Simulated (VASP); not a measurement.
Write the native input for VASP 6.6.1 that does the following.

| Quantity | Value |
| --- | --- |
| Task | relaxation of the atoms |
| Functional | PBE |
| Dispersion | D3(BJ) |
| Potentials or basis | VASP PAW PBE potentials, release 64 (C, O) |
| Cutoff | 520 eV |
| k mesh | 6 × 6 × 1 |
| Occupations | gaussian, width 0.1 eV |
| Spin | no spin polarisation |
| Dipole correction | yes |
| Atoms held fixed (from 0) | [0, 1, 2, 3, 4, 5, 6, 7] |
| Further INCAR settings | ALGO = Normal; EDIFF = 1e-07; NELMDL = -8; IBRION = 2; EDIFFG = -0.025; NSW = 36 |
| Atoms held along some axes (from 0) | atom 8 along a and b; atom 9 along a and b |

The structure of C9O lies in POSCAR:

```
C9O
1.0
    4.9313048819      0.0000000000      0.0000000000
   -2.4656524409      4.2706353015      0.0000000000
    0.0000000000      0.0000000000     16.6500331942
C O
9 1
Selective dynamics
Direct
    0.3333333333      0.1666666667      0.2402417549  F F F
    0.3333333333      0.6666666667      0.2402417549  F F F
    0.8333333333      0.1666666667      0.2402417549  F F F
    0.8333333333      0.6666666667      0.2402417549  F F F
    0.1666666667      0.3333333333      0.2402397613  F F F
    0.1666666667      0.8333333333      0.2402397613  F F F
    0.6666666667      0.3333333333      0.2402397613  F F F
    0.6666666667      0.8333333333      0.2402397613  F F F
    0.3333333333      0.2500000000      0.3795808165  F F T
    0.3333333333      0.2500000000      0.4486497478  F F T
```

The input as run:

INCAR

```
SYSTEM = C9O
  ALGO = Normal
  DIPOL = 0.5 0.5 0.275
  EDIFF = 1E-7
  EDIFFG = -0.025
  ENCUT = 520
  GGA = PE
  GGA_COMPAT = .False.
  IBRION = 2
  IDIPOL = 3
  ISIF = 2
  ISMEAR = 0
  IVDW = 12
  LASPH = .True.
  LCHARG = .False.
  LDIPOL = .True.
  LREAL = .False.
  LWAVE = .False.
  NELM = 120
  NELMDL = -8
  NELMIN = 4
  NSW = 36
  PREC = Accurate
  SIGMA = 0.1
```

KPOINTS

```
k-points
0
Gamma
  6 6 1
  0 0 0
```

Potentials or basis: VASP PAW PBE potentials, release 64 (C, O).

Launch:

```sh
$ cat potpaw_PBE.64/C/POTCAR potpaw_PBE.64/O/POTCAR > POTCAR
$ mpirun -np 1 vasp_std > vasp.out
```

It gave:

```json
{"Energy gained by relaxing": "71.7 meV/atom", "Ionic steps": "27", "Band gap on the k mesh": "0.01 eV", "Dispersion energy per atom": "-0.083 eV"}
```

It took 54 min on 1 thread of Intel(R) Xeon(R) 6975P-C (Granite Rapids), on a shared host, peak memory 0.6 GiB.
